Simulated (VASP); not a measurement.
**NbC2: single point with PBE**

Crystal: NbC2.

```
Nb C
1.0
     3.84837    0.00000    0.00000
    -1.92419    3.33279    0.00000
     0.00000    0.00000    5.69735
Nb C
2 4
Direct
  0.33333 0.66667 0.25000
  0.66667 0.33333 0.75000
  0.33333 0.66667 0.63264
  0.66667 0.33333 0.13264
  0.33333 0.66667 0.86736
  0.66667 0.33333 0.36736
```

The cell was generated, and may not be a known phase.

| Item | Value |
| --- | --- |
| Program | VASP 6.6.1 |
| Task | single point |
| Functional | PBE |
| Potentials or basis | VASP PAW PBE potentials, release 64 (Nb_sv, C) |
| Cutoff | 520 eV |
| k mesh | 6 × 6 × 4 |
| Occupations | gaussian, width 0.1 eV |
| Spin | no spin polarisation |
| Dipole correction | no |
| Further INCAR settings | ALGO = Normal; EDIFF = 1e-06; NBANDS = 30 |

```yaml
Pressure: -0.1 GPa
Largest_force: 0.110 eV/Å
Band_gap_on_the_k_mesh: zero (bands 21 and 22 overlap by 1.82 eV)
```

Forces on the atoms (eV/Å):
```
Nb   0.000  0.000  0.000
Nb   0.000  0.000  0.000
C    0.000  0.000 -0.110
C    0.000  0.000 -0.110
C    0.000  0.000  0.110
C    0.000  0.000  0.110
```

Stress tensor (GPa, compression positive):
```
-0.16  0.00  0.00
 0.00 -0.16  0.00
 0.00  0.00 -0.03
```

Levels at points of the mesh, in eV from the Fermi level:
| k point | band 17 | band 18 | band 19 | band 20 | band 21 | band 22 | band 23 | band 24 | band 25 | band 26 |
| --- | --- | --- | --- | --- | --- | --- | --- | --- | --- | --- |
| (0.00, 0.00, 0.00) | -4.59 | -3.69 | -3.06 | -3.06 | 0.32 | 0.68 | 0.68 | 3.14 | 3.14 | 3.14 |
| (0.50, 0.00, 0.00) | -4.81 | -4.26 | -3.99 | -1.44 | -0.53 | 0.30 | 0.82 | 0.87 | 1.73 | 1.85 |
| (0.00, 0.00, 0.50) | -2.71 | -2.71 | -0.97 | -0.97 | -0.97 | -0.97 | 1.58 | 1.58 | 3.40 | 3.40 |
| (0.50, 0.00, 0.50) | -3.81 | -3.81 | -1.31 | -1.31 | -0.39 | -0.39 | 0.24 | 0.24 | 1.58 | 1.58 |

Run time: 21 s on 1 thread of Intel(R) Xeon(R) 6975P-C (Granite Rapids) (shared host), peak memory 0.2 GiB.
